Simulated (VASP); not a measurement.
**Be: single point with LDA**

Be:

```
CELL_PARAMETERS angstrom
2.22926 0.00000 0.00000
-1.11463 1.93060 0.00000
0.00000 0.00000 3.50796
ATOMIC_POSITIONS crystal
Be 0.33333 0.66667 0.25000
Be 0.66667 0.33333 0.75000
```

```
Program             : VASP 6.6.1
Task                : single point
Functional          : LDA
Potentials or basis : VASP PAW LDA potentials, release 64 (Be)
Cutoff              : 600 eV
k mesh              : 26 × 26 × 15
Occupations         : fermi-dirac, width 0.1 eV
Spin                : no spin polarisation
```

| Property | Result |
| --- | --- |
| Pressure | 0.5 GPa |
| Band gap on the k mesh | zero (bands 2 and 3 overlap by 1.72 eV) |

Stress tensor (GPa, compression positive):
```
0.06 0.00 0.00
0.00 0.06 0.00
0.00 0.00 1.29
```

Levels at points of the mesh, in eV from the Fermi level:
| k point | band 1 | band 2 | band 3 | band 4 | band 5 | band 6 |
| --- | --- | --- | --- | --- | --- | --- |
| (0.00, 0.00, 0.00) | -11.49 | -4.64 | 1.37 | 16.27 | 16.27 | 19.20 |
| (0.50, 0.00, 0.00) | -5.19 | -3.16 | 3.65 | 6.64 | 7.04 | 9.54 |

It took 43 s on 1 thread of Intel Xeon 8481C (shared host), peak memory 0.18 GiB.
